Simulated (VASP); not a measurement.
A run of VASP 6.6.1 is set up as follows.

File INCAR:

```
  PREC = Accurate
  ENCUT = 520
  EDIFF = 1E-7
  ISMEAR = -1
  SIGMA = 0.05
  LREAL = False
  LASPH = True
  NELM = 60
  ALGO = Normal
  ISIF = 2
  LWAVE = False
  LCHARG = False
  GGA = PE
  NBANDS = 18
```

Contents of KPOINTS:

```
regular mesh
0
Gamma
  18 18 10
```

The input POSCAR:

```
Au
1.0
    2.9000000000      0.0000000000      0.0000000000
   -1.4500000000      2.5114736710      0.0000000000
    0.0000000000      0.0000000000      4.7824000000
Au
2
Direct
    0.3333333333      0.6666666667      0.7500000000
    0.6666666667      0.3333333333      0.2500000000
```

Potentials or basis: VASP PAW PBE potentials, release 64 (Au).

Command:

```bash
$ cat potpaw_PBE.64/Au/POTCAR > POTCAR
$ mpirun -np 1 vasp_std > vasp.out
```

(1) Predict the pressure.

(2) What does it give for the band gap on the k mesh?

Results:

(1) 4.8 GPa.

(2) zero (bands 11 and 12 overlap by 6.79 eV).

Caveat: the cell differs from its parent crystal (z stretched by -2 %, then relaxed in part); the cell stands under pressure; spin-orbit coupling is left out, which moves the levels of the heavy elements.

Cost: the PBE single point behind this (2 atoms in its input) took 34 s of wall time on one MPI rank of Intel Xeon 6975P-C (Granite Rapids). The host was shared with other jobs.
